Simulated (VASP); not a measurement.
# Hf3H8 (P1) in VASP: relaxation of cell and atoms with PBE

Aim: the relaxation of cell and atoms of Hf3H8 with PBE.

Everything below comes from runs of VASP 6.6.1. Logs are shortened: lines on timing, memory, paths and dates and some standing lists are left out, and cuts for length are marked.

**1. The cell of the first run**

The typed cell holds 11 atoms: a = 4.704 Å, b = 4.706 Å, c = 4.635 Å, α = 89.57°, β = 90.01°, γ = 89.71°.

**2. Relaxation of cell and atoms, PBE**

INCAR reads:

```
SYSTEM = Hf3H8
ALGO     = Normal         ! electronic algorithm
EDIFF    = 1E-7           ! SCF threshold, eV
EDIFFG   = -0.025         ! ionic threshold
ENCUT    = 500            ! plane-wave cutoff, eV
GGA      = PE             ! functional
GGA_COMPAT= .False.      
IBRION   = 2              ! ionic algorithm
ISIF     = 3              ! what is computed and relaxed
ISMEAR   = 0              ! smearing method
LASPH    = .True.         ! aspherical terms in the spheres
LCHARG   = .False.        ! write CHGCAR
LREAL    = .False.        ! projectors in reciprocal space
LWAVE    = .False.        ! write WAVECAR
NELM     = 120            ! most SCF steps
NELMIN   = 4            
NSW      = 80             ! ionic steps
PREC     = Accurate       ! precision mode
SIGMA    = 0.2            ! smearing width, eV
```

KPOINTS reads:

```
k-points
0
Gamma
  6 6 6
  0 0 0
```

POSCAR reads:

```
Hf3H8
1.0
    4.7039212028      0.0117782207     -0.0003210807
    0.0117782207      4.7058032855      0.0175159915
   -0.0003210807      0.0175159915      4.6353490206
Hf H
3 8
Direct
    0.5048857535      0.0041942277     -0.0135250273
    0.0249106193      0.5656583857      0.0343620232
    0.0301266250      0.0252175363      0.5051832340
    0.7503544267      0.7498161250      0.7481385820
    0.2198058053      0.2318266852      0.7497469709
    0.2506829110      0.7268713451      0.2810324141
    0.7522578568      0.2229737251      0.2181767457
    0.7777975874      0.7062611491      0.2327909041
    0.1983717988      0.2385363753      0.2380159984
    0.7131851326      0.2475919331      0.7426236167
    0.2776214836      0.7810525126      0.7634545382
```

Potentials or basis: VASP PAW PBE potentials, release 64 (Hf_pv, H).

Command:

```
$ cat potpaw_PBE.64/Hf_pv/POTCAR potpaw_PBE.64/H/POTCAR > POTCAR
$ mpirun -np 1 vasp_std > vasp.out
```

OUTCAR:

```text
SYSTEM = Hf3H8
   EDIFF = 1E-7
   EDIFFG = -0.025
   ENCUT = 500
   GGA = PE
   IBRION = 2
   ISIF = 3
   ISMEAR = 0
   LASPH = .True.
   LREAL = .False.
   NELM = 120
   NELMIN = 4
   NSW = 80
   PREC = Accurate

 ion  position               nearest neighbor table
   1  0.505  0.004  0.986-  11 1.83  10 1.88   7 1.90   4 2.00   5 2.03   9 2.16   8 2.21   6 2.23
                             2 3.07   3 3.16   2 3.20   3 3.28   3 3.33   3 3.45   2 3.48   2 3.62
   2  0.025  0.566  0.034-   8 1.62   6 1.74   9 1.97  11 2.00   4 2.04   7 2.23   5 2.25   1 3.07
                             3 3.08   1 3.20   3 3.26   3 3.34   1 3.48   3 3.55   1 3.62
   3  0.030  0.025  0.505-   5 1.75   9 1.78  11 2.02   6 2.03   7 2.08  10 2.13   4 2.16   8 2.30
                             2 3.08   1 3.16   2 3.26   1 3.28   1 3.33   2 3.34   1 3.45   2 3.55
   4  0.750  0.750  0.748-   1 2.00   2 2.04   3 2.16
   5  0.220  0.232  0.750-   3 1.75   1 2.03   2 2.25
   6  0.251  0.727  0.281-   2 1.74   3 2.03   1 2.23
   7  0.752  0.223  0.218-   1 1.90   3 2.08   2 2.23
   8  0.778  0.706  0.233-   2 1.62   1 2.21   3 2.30
   9  0.198  0.239  0.238-   3 1.78   2 1.97   1 2.16
  10  0.713  0.248  0.743-   1 1.88   3 2.13
  11  0.278  0.781  0.763-   1 1.83   2 2.00   3 2.02

  LATTYP: Found a triclinic cell.
 ALAT       =     6.5806204897
 B/A-ratio  =     0.7043989444
 C/A-ratio  =     0.7148164777
 COS(alpha) =     0.0001280629
 COS(beta)  =     0.0036703993
 COS(gamma) =     0.6990351422

  Lattice vectors:

 A1 = (  -0.0120993014,  -4.6882872940,   4.6178330291)
 A2 = (  -0.0003210807,   0.0175159915,   4.6353490206)
 A3 = (  -4.7039212028,  -0.0117782207,   0.0003210807)

Analysis of symmetry for initial positions (statically):
=====================================================================
 Subroutine PRICEL returns:
 Original cell was already a primitive cell.

 Routine SETGRP: Setting up the symmetry group for a
 triclinic supercell.

 Subroutine GETGRP returns: Found  1 space group operations
 (whereof  1 operations were pure point group operations)
 out of a pool of  2 trial point group operations.

The static configuration has the point symmetry C_1 .

Analysis of symmetry for dynamics (positions and initial velocities):
=====================================================================
 Subroutine PRICEL returns:
 Original cell was already a primitive cell.

 Routine SETGRP: Setting up the symmetry group for a
 triclinic supercell.

 Subroutine GETGRP returns: Found  1 space group operations
 (whereof  1 operations were pure point group operations)
 out of a pool of  2 trial point group operations.

The dynamic configuration has the point symmetry C_1 .

 Subroutine INISYM returns: Found  1 space group operations
 (whereof  1 operations are pure point group operations),
 and found     1 'primitive' translations

----------------------------------------------------------------------------------------

                                     Primitive cell

  volume of cell :     102.6047

  direct lattice vectors                    reciprocal lattice vectors
     4.703921203  0.011778221 -0.000321081     0.212589929 -0.000532157  0.000016737
     0.011778221  4.705803286  0.017515992    -0.000532157  0.212507892 -0.000803059
    -0.000321081  0.017515992  4.635349021     0.000016737 -0.000803059  0.215736521

  length of vectors
     4.703935960  4.705850624  4.635382126     0.212590595  0.212510075  0.215738016

  position of ions in fractional coordinates (direct lattice)
     0.504885753  0.004194228  0.986474973
     0.024910619  0.565658386  0.034362023
     0.030126625  0.025217536  0.505183234
     0.750354427  0.749816125  0.748138582
     0.219805805  0.231826685  0.749746971
     0.250682911  0.726871345  0.281032414
     0.752257857  0.222973725  0.218176746
     0.777797587  0.706261149  0.232790904
     0.198371799  0.238536375  0.238015998
     0.713185133  0.247591933  0.742623617
     0.277621484  0.781052513  0.763454538

  ion indices of the primitive-cell ions
   primitive index   ion index
                 1           1
                 2           2
                 3           3
                 4           4
                 5           5
                 6           6
                 7           7
                 8           8
                 9           9
                10          10
                11          11

----------------------------------------------------------------------------------------

 KPOINTS: k-points

Automatic generation of k-mesh.
 Grid dimensions read from file:
 generate k-points for:    6    6    6

 Generating k-lattice:

  Cartesian coordinates                     Fractional coordinates (reciprocal lattice)
     0.035431655 -0.000088693  0.000002789     0.166666667 -0.000000000  0.000000000
    -0.000088693  0.035417982 -0.000133843     0.000000000  0.166666667  0.000000000
     0.000002789 -0.000133843  0.035956087     0.000000000  0.000000000  0.166666667

  Length of vectors
     0.035431766  0.035418346  0.035956336

  Shift w.r.t. Gamma in fractional coordinates (k-lattice)
     0.000000000  0.000000000  0.000000000

 Subroutine IBZKPT returns following result:
 ===========================================

 Found    112 irreducible k-points:

 Following reciprocal coordinates:
            Coordinates               Weight
  0.000000  0.000000  0.000000      1.000000
  0.166667 -0.000000 -0.000000      2.000000
  0.333333 -0.000000 -0.000000      2.000000
  0.500000 -0.000000  0.000000      1.000000
 -0.000000  0.166667  0.000000      2.000000
  0.166667  0.166667  0.000000      2.000000
[... 16 lines left out ...]
  0.333333  0.000000  0.166667      2.000000
  0.500000  0.000000  0.166667      2.000000
 [... further k-points ...]
   k-points           NKPTS =    112   k-points in BZ     NKDIM =    112   number of bands    NBANDS=     25
   number of dos      NEDOS =    301   number of ions     NIONS =     11
   total plane-waves  NPLWV =  46656
   dimension x,y,z NGX =    36 NGY =   36 NGZ =   36
   dimension x,y,z NGXF=    72 NGYF=   72 NGZF=   72
   ions per type =               3   8
   NGX,Y,Z   is equivalent  to a cutoff of  12.72, 12.72, 12.91 a.u.
   NGXF,Y,Z  is equivalent  to a cutoff of  25.45, 25.44, 25.82 a.u.
 SYSTEM =  Hf3H8
   PREC   = accura    normal or accurate (medium, high low for compatibility)
   ISTART =      0    job   : 0-new  1-cont  2-samecut
   ICHARG =      2    charge: 1-file 2-atom 10-const
   ISPIN  =      1    spin polarized calculation?
   LNONCOLLINEAR =      F non collinear calculations
   LSORBIT =      F    spin-orbit coupling
   LASPH  =      T    aspherical Exc in radial PAW
   ENCUT  =  500.0 eV  36.75 Ry    6.06 a.u.   8.58  8.58  8.45*2*pi/ulx,y,z
   NELM   =    120;   NELMIN=  4; NELMDL= -5     # of ELM steps
   EDIFF  = 0.1E-06   stopping-criterion for ELM
   LREAL  =      F    real-space projection
   EDIFFG = -.3E-01   stopping-criterion for IOM
   NSW    =     80    number of steps for IOM
   IBRION =      2    ionic relax: 0-MD 1-quasi-New 2-CG
   NFREE  =      1    steps in history (QN), initial steepest desc. (CG)
   ISIF   =      3    stress and relaxation
   ISYM   =      2    0-nonsym 1-usesym 2-fastsym
   POTIM  = 0.5000    time-step for ionic-motion
   TEBEG  =    0.0;   TEEND  =   0.0 temperature during run
   PSTRESS=    0.0 pullay stress
   NELECT =      38.0000    total number of electrons
   NUPDOWN=      -1.0000    fix difference up-down
   EMIN   =  10.00;   EMAX   =-10.00  energy-range for DOS
   EFERMI =   0.00;   METHOD = LEGACY
   ISMEAR =     0;   SIGMA  =   0.20  broadening in eV -4-tet -1-fermi 0-gaus
   EFERMI_NEDOS =   21; number of points for ismear=-14 and -15
   IALGO  =     38    algorithm
   IMIX   =      4    mixing-type and parameters
     AMIX     =   0.40;   BMIX     =  1.00
     AMIX_MAG =   1.60;   BMIX_MAG =  1.00
  volume/ion in A,a.u.               =       9.33        62.95
  Fermi-wavevector in a.u.,A,eV,Ry     =   1.175656  2.221667 18.805521  1.382167
  Thomas-Fermi vector in A             =   2.312033
   LORBIT       =      0    0 simple, 1 ext, 2 COOP (PROOUT), +10 PAW based schemes
   GGA     = PE    functional components
   LHFCALC =     F    Hartree Fock is set to
   AEXX    =    0.0000 exact exchange contribution
   IVDW    =     0    specifies the selected vdW correction
   LEPSILON=     F    determine dielectric tensor
   LRPA    =     F    only Hartree local field effects (RPA)
 conjugate gradient relaxation of ions
 non-spin polarized calculation
 Gauss-broadening in eV      SIGMA  =   0.20
  energy-cutoff  :      500.00
  volume of cell :      102.60
 maximum number of plane-waves:      2624
 NGX is ok and might be reduce to    36

--------------------------------------- Ionic step        1  -------------------------------------------

 number of electron      38.0000000 magnetization

 Free energy of the ion-electron system (eV)
  ---------------------------------------------------
  ext. energy  EPLUGINS =         0.00000000
  ---------------------------------------------------
  free energy    TOTEN  =       -58.41600993 eV

  energy without entropy =      -58.34260564  energy(sigma->0) =      -58.37930779

------------------------ aborting loop because EDIFF is reached ----------------------------------------

  FORCE on cell =-STRESS in cart. coord.  units (eV):
  Direction    XX          YY          ZZ          XY          YZ          ZX
  --------------------------------------------------------------------------------------
  -------------------------------------------------------------------------------------
  Total        4.7991579      4.3242142      5.7717647      2.7168193      4.1266498     -0.1625948
  in kB       74.9390535     67.5227877     90.1263501     42.4232491     64.4378121     -2.5389244
  external PRESSURE =      77.5293971 kB  Pullay stress =       0.0000000 kB
[... 116 lines left out ...]
  FREE ENERGIE OF THE ION-ELECTRON SYSTEM (eV)
  ---------------------------------------------------
  free  energy   TOTEN  =       -60.1646877553 eV

  energy  without entropy=      -60.0891545196  energy(sigma->0) =      -60.12692114

 E-fermi :   2.9296     XC(G=0): -10.2164

 val. band max:        2.9238930543   @ k =  -0.3333   0.5000   0.1667
 cond. band min:       2.9311899213   @ k =   0.1667   0.5000   0.1667
 fundamental gap:      0.0072968670
 Fermi energy:         2.9296397202

 k-point     1 :       0.0000    0.0000    0.0000
  band No.  band energies     occupation
      1     -28.2296      2.00000
      2     -28.2000      2.00000
      3     -28.1704      2.00000
      4     -27.9302      2.00000
      5     -27.9215      2.00000
      6     -27.8778      2.00000
[... 661 lines left out ...]
     24       5.3275      0.00000
     25       6.2341      0.00000

 [... further k-points ...]

[... ionic steps 4 to 13 ...]

--------------------------------------- Ionic step       14  -------------------------------------------

 number of electron      38.0000005 magnetization

------------------------ aborting loop because EDIFF is reached ----------------------------------------
[... 85 lines left out ...]
--------------------------------------- Ionic step       16  -------------------------------------------

 number of electron      38.0000005 magnetization

 Free energy of the ion-electron system (eV)
  ---------------------------------------------------
  ext. energy  EPLUGINS =         0.00000000
  ---------------------------------------------------
  free energy    TOTEN  =       -60.81771181 eV

  energy without entropy =      -60.74909481  energy(sigma->0) =      -60.78340331

 E-fermi :   3.1260     XC(G=0): -10.3902

 val. band max:        3.1250732806   @ k =   0.5000   0.1667   0.1667
 cond. band min:       3.1346827292   @ k =   0.1667   0.5000   0.3333
 fundamental gap:      0.0096094486
 Fermi energy:         3.1259518180

 k-point     1 :       0.0000    0.0000    0.0000
  band No.  band energies     occupation
      1     -27.9331      2.00000
      2     -27.9327      2.00000
      3     -27.9303      2.00000
      4     -27.6165      2.00000
      5     -27.6146      2.00000
      6     -27.6141      2.00000
[... 701 lines left out ...]
  FREE ENERGIE OF THE ION-ELECTRON SYSTEM (eV)
  ---------------------------------------------------
  free  energy   TOTEN  =       -60.8177118132 eV

  energy  without entropy=      -60.7490948050  energy(sigma->0) =      -60.78340331

 reached required accuracy - stopping structural energy minimisation
```

Run time: 34 min. Hardware: 1 thread of Oxide Virtual Turin-like, shared host; peak memory 0.35 GiB.

What came out:

```
Free energy                           : -60.8177 eV
Relaxed volume                        : 9.12 Å³/atom
Relaxed cell                          : a = 4.648 Å, b = 4.646 Å, c = 4.646 Å, α = 89.93°, β = 90.06°, γ = 89.95°
Space group after relaxing (to 0.1 Å) : Pm-3m (No. 221)
Energy gained by relaxing             : 218.3 meV/atom
Ionic steps                           : 16
Pressure after relaxing               : 0.0 GPa
Largest force after relaxing          : 0.024 eV/Å
Band gap on the k mesh                : zero (bands 19 and 20 overlap by 1.60 eV)
```

Forces on the atoms (eV/Å):
```
Hf   0.006  0.007 -0.003
Hf   0.016  0.015 -0.010
Hf   0.003  0.001  0.007
H   -0.016 -0.010 -0.010
H   -0.005 -0.006 -0.002
H   -0.013 -0.003  0.009
H    0.001  0.018 -0.002
H   -0.003 -0.004  0.010
H   -0.001 -0.004  0.001
H   -0.003 -0.018  0.008
H    0.015  0.002 -0.007
```

The path:
| step | energy change (eV) | largest force (eV/Å) | pressure (GPa) | volume (Å³) |
| --- | --- | --- | --- | --- |
| 1 | 0.0000 | 6.5958 | 7.75 | 102.60 |
| 2 | -1.6766 | 1.6568 | -6.50 | 109.40 |
| 3 | -1.7487 | 1.3243 | -4.96 | 107.84 |
| 4 | -2.0571 | 0.8216 | -1.76 | 103.86 |
| 5 | -2.1461 | 0.9695 | 1.97 | 100.40 |
| 6 | -2.2843 | 0.4295 | 1.72 | 100.08 |
| 7 | -2.2990 | 0.5033 | 1.79 | 99.93 |
| 8 | -2.3554 | 0.2455 | -0.75 | 101.67 |
| 9 | -2.3576 | 0.2385 | -1.32 | 102.09 |
| 10 | -2.3815 | 0.1431 | -0.57 | 101.28 |
| 11 | -2.3867 | 0.2165 | 0.05 | 100.67 |
| 12 | -2.3965 | 0.1015 | 0.24 | 100.36 |
| 13 | -2.3986 | 0.0876 | 0.38 | 100.13 |
| 14 | -2.4010 | 0.0465 | -0.25 | 100.54 |
| 15 | -2.4011 | 0.0438 | -0.18 | 100.49 |
| 16 | -2.4017 | 0.0243 | 0.01 | 100.32 |

Final structure:
```cif
data_structure
_symmetry_space_group_name_H-M 'P 1'
_symmetry_Int_Tables_number 1
_cell_length_a 4.6480
_cell_length_b 4.6456
_cell_length_c 4.6460
_cell_angle_alpha 89.928
_cell_angle_beta 90.056
_cell_angle_gamma 89.949
_cell_volume 100.32
loop_
_atom_site_label
_atom_site_type_symbol
_atom_site_fract_x
_atom_site_fract_y
_atom_site_fract_z
_atom_site_occupancy
Hf1 Hf 0.49978 0.99987 0.99982 1
Hf2 Hf 0.99967 0.49948 0.00029 1
Hf3 Hf 0.00007 0.99991 0.49990 1
H1 H 0.74610 0.74631 0.74600 1
H2 H 0.25451 0.25512 0.74514 1
H3 H 0.25522 0.74514 0.25454 1
H4 H 0.74500 0.25369 0.25440 1
H5 H 0.74573 0.74529 0.25447 1
H6 H 0.25499 0.25447 0.25484 1
H7 H 0.74504 0.25568 0.74445 1
H8 H 0.25388 0.74505 0.74616 1
```

Levels at points of the mesh, in eV from the Fermi level:
```csv
k point,band 15,band 16,band 17,band 18,band 19,band 20,band 21,band 22,band 23,band 24
"(0.00, 0.00, 0.00)",-3.92,-3.92,-3.03,-1.85,-1.85,0.42,1.76,1.76,1.77,4.18
"(0.50, 0.00, 0.00)",-4.22,-4.21,-2.76,-1.86,-0.10,0.52,1.16,1.84,2.12,2.13
"(0.00, 0.50, 0.00)",-4.22,-4.22,-2.76,-1.86,-0.10,0.53,1.16,1.84,2.11,2.12
"(0.50, 0.50, 0.00)",-4.70,-3.68,-3.67,-0.28,-0.27,0.56,2.01,2.02,2.03,2.48
"(0.00, 0.00, 0.50)",-4.22,-4.22,-2.76,-1.86,-0.10,0.53,1.16,1.84,2.12,2.12
"(0.50, 0.00, 0.50)",-4.70,-3.68,-3.67,-0.28,-0.27,0.56,2.01,2.02,2.03,2.48
"(0.00, 0.50, 0.50)",-4.70,-3.68,-3.67,-0.28,-0.27,0.56,2.01,2.02,2.03,2.48
"(0.50, 0.50, 0.50)",-3.82,-3.82,-3.81,0.55,0.56,0.56,1.88,1.88,1.90,2.86
```

Caveat: spin-orbit coupling is left out, which moves the levels of the heavy elements.
